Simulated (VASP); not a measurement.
# RaCl2: single point with PBE

The system is RaCl2.

```
CELL_PARAMETERS angstrom
0.00000 4.04116 4.04116
4.04116 0.00000 4.04116
4.04116 4.04116 0.00000
ATOMIC_POSITIONS crystal
Ra 0.00000 0.00000 0.00000
Cl 0.25000 0.25000 0.25000
Cl 0.75000 0.75000 0.75000
```

```json
{"Program": "VASP 6.6.1", "Task": "single point", "Functional": "PBE", "Potentials or basis": "VASP PAW PBE potentials, release 64 (Ra_sv, Cl)", "Cutoff": "520 eV", "k mesh": "4 × 4 × 4", "Occupations": "gaussian, width 0.05 eV", "Spin": "no spin polarisation", "Dipole correction": "no", "Further INCAR settings": "ALGO = Normal; EDIFF = 1e-07; NBANDS = 19"}
```

The pressure is -3.4 GPa and the band gap on the k mesh is 4.43 eV (least direct gap 4.51 eV).

Levels at points of the mesh, in eV from the valence-band top:
```tsv
k point	band 9	band 10	band 11	band 12	band 13	band 14	band 15	band 16
(0.00, 0.00, 0.00)	-1.04	-0.08	-0.08	-0.08	4.43	6.26	6.26	8.41
(0.50, 0.00, 0.00)	-0.72	-0.51	-0.36	-0.36	6.47	6.62	6.62	7.09
(0.50, 0.50, 0.00)	-0.72	-0.16	-0.16	0.00	5.68	6.47	7.36	7.76
```

It took 36 s on 1 thread of Intel(R) Xeon(R) Platinum 8488C (Sapphire Rapids), with other jobs on the host, peak memory 0.32 GiB.

Caveat: the cell stands under tension; spin-orbit coupling is left out, which moves the levels of the heavy elements. A k mesh can miss the band edges.
